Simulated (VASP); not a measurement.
Input of a VASP 6.6.1 run:

The input INCAR:

```
SYSTEM = Si
PREC = Accurate
ENCUT = 600
EDIFF = 1E-7
ISMEAR = 0
SIGMA = 0.1
LREAL = .False.
LASPH = .True.
NELM = 100
ALGO = Normal
ISIF = 3
LWAVE = .False.
LCHARG = .False.
GGA = PE
IBRION = 2
NSW = 100
EDIFFG = -0.01
```

The input KPOINTS:

```
Automatic mesh
0
Gamma
  28 28 28
  0 0 0
```

POSCAR

```
Si
1.0
   -1.3170384377      1.4646614141      1.8819035333
    1.3170384377     -1.4646614141      1.8819035333
    1.3170384377      1.4646614141     -1.8819035333
Si
1
Direct
    0.0000000000      0.0000000000      0.0000000000
```

Potentials or basis: VASP PAW PBE potentials, release 64 (Si).

Launch:

```sh
$ cat potpaw_PBE.64/Si/POTCAR > POTCAR
$ mpirun -np 1 vasp_std > vasp.out
```

(1) Estimate the relaxed volume.

(2) What does it give for the relaxed cell?

(3) Estimate the space group after relaxing (to 0.1 Å).

Results:

(1) 14.51 Å³/atom.

(2) a = 2.688 Å, b = 2.688 Å, c = 2.688 Å, α = 120.84°, β = 104.12°, γ = 104.09°.

(3) I4/mmm (No. 139).

Cost: the PBE cell relaxation behind this needed 35 min of wall time on one MPI rank of Intel Xeon Platinum 8559C (Emerald Rapids). The host was shared with other jobs.
